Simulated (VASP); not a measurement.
**WS2: single point with LDA**

The system is WS2.

```
W S
1.0
     3.11119    0.00000    0.00000
    -1.55559    2.69437    0.00000
     0.00000    0.00000   12.17683
W S
2 4
Direct
  0.33333 0.66667 0.25000
  0.66667 0.33333 0.75000
  0.33333 0.66667 0.62123
  0.66667 0.33333 0.12123
  0.33333 0.66667 0.87877
  0.66667 0.33333 0.37877
```

This cell differs from its parent crystal: film at in-plane strain -0.005.

- Program: VASP 6.6.1
- Task: single point
- Functional: LDA
- Potentials or basis: VASP PAW LDA potentials, release 64 (W_sv, S)
- Cutoff: 500 eV
- k mesh: 6 × 6 × 2
- Occupations: gaussian, width 0.01 eV
- Spin: no spin polarisation
- Dipole correction: no
- Further INCAR settings: ALGO = Normal; EDIFF = 1e-06; NBANDS = 35

```json
{"Pressure": "1.5 GPa", "Largest force": "0.048 eV/Å", "Band gap on the k mesh": "0.86 eV (least direct gap 1.96 eV)"}
```

Forces on the atoms (eV/Å):
```
W    0.000  0.000  0.000
W    0.000  0.000  0.000
S    0.000  0.000 -0.048
S    0.000  0.000 -0.048
S    0.000  0.000  0.048
S    0.000  0.000  0.048
```

Stress tensor (GPa, compression positive):
```
2.01 0.00 0.00
0.00 2.01 0.00
0.00 0.00 0.42
```

Levels at points of the mesh, in eV from the valence-band top:
```tsv
k point	band 23	band 24	band 25	band 26	band 27	band 28	band 29	band 30
(0.00, 0.00, 0.00)	-2.15	-1.46	-1.44	0.00	2.40	2.40	2.42	2.42
(0.50, 0.00, 0.00)	-1.88	-1.75	-1.64	-1.56	2.46	2.51	2.61	3.05
(0.00, 0.00, 0.50)	-2.18	-2.18	-0.34	-0.34	2.40	2.40	2.40	2.40
(0.50, 0.00, 0.50)	-1.76	-1.76	-1.64	-1.64	2.48	2.48	2.86	2.86
```

It took 61 s on 1 thread of Intel Xeon 8481C (shared host), peak memory 0.19 GiB.

Caveat: the cell differs from its parent crystal (film at in-plane strain -0.005); spin-orbit coupling is left out, which moves the levels of the heavy elements. A k mesh can miss the band edges.
